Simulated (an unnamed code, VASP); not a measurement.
# CoSi: VASP beside the unnamed code

```xyz
8
Lattice="4.3857 0.0000 0.0000 0.0000 4.3857 0.0000 0.0000 0.0000 4.3857" Properties=species:S:1:pos:R:3 pbc="T T T"
Co    0.6387    0.6387    0.6387
Co    2.8316    1.5542    3.7470
Co    3.7470    2.8316    1.5542
Co    1.5542    3.7470    2.8316
Si    3.6984    3.6984    3.6984
Si    5.8913   -1.5056    0.6873
Si    0.6873    5.8913   -1.5056
Si   -1.5056    0.6873    5.8913
```

Alike in both runs: functional PBEsol; k mesh 8 × 8 × 8; occupations fermi-dirac, width 0.05 eV; no spin polarisation.

The unnamed code relaxed the structure, and its values are those at the end. VASP's run is a single point on that final structure, the one shown.

|  | VASP | unnamed code |
| --- | --- | --- |
| version | VASP 6.6.1 | unnamed code |
| potentials or method | VASP PAW PBE potentials, release 64 (Co, Si) | scalar-relativistic, plane waves, PAW |
| plane-wave cutoff (eV) | 520 | 420 |
| valence electrons in the cell | 52 | 84 |

|  | VASP | unnamed code | unnamed code less VASP |
| --- | --- | --- | --- |
| pressure (GPa) | 0.2 | 0.0 | -0.21 |
| rms of the force components (eV/Å) | 0.004 | 0.000 | -0.0036 |

VASP's potentials were made for PBE, not for PBEsol. VASP's potentials hold 52 valence electrons a cell and the unnamed code's 84, so a difference there can come from the potentials and not from the codes.

How long it took:

|  | VASP | unnamed code |
| --- | --- | --- |
| wall time | not given | 16 s |
| run on | 1 core | 8 threads |
| processor | Intel Xeon 6975P-C (Granite Rapids) | Arm Neoverse V2 |
| launch command | `mpirun -np 1 vasp_std > vasp.out` | `dft run input.yaml --threads 8 --pin off --max-ram 16384MiB --backend cpu --events-out ev --progress --plain --runs-dir out` |

Each time is that of a single run on a host shared with other jobs, which can slow it. The unnamed code's time covers its whole relaxation, of 8 steps. The unnamed code was a development build.
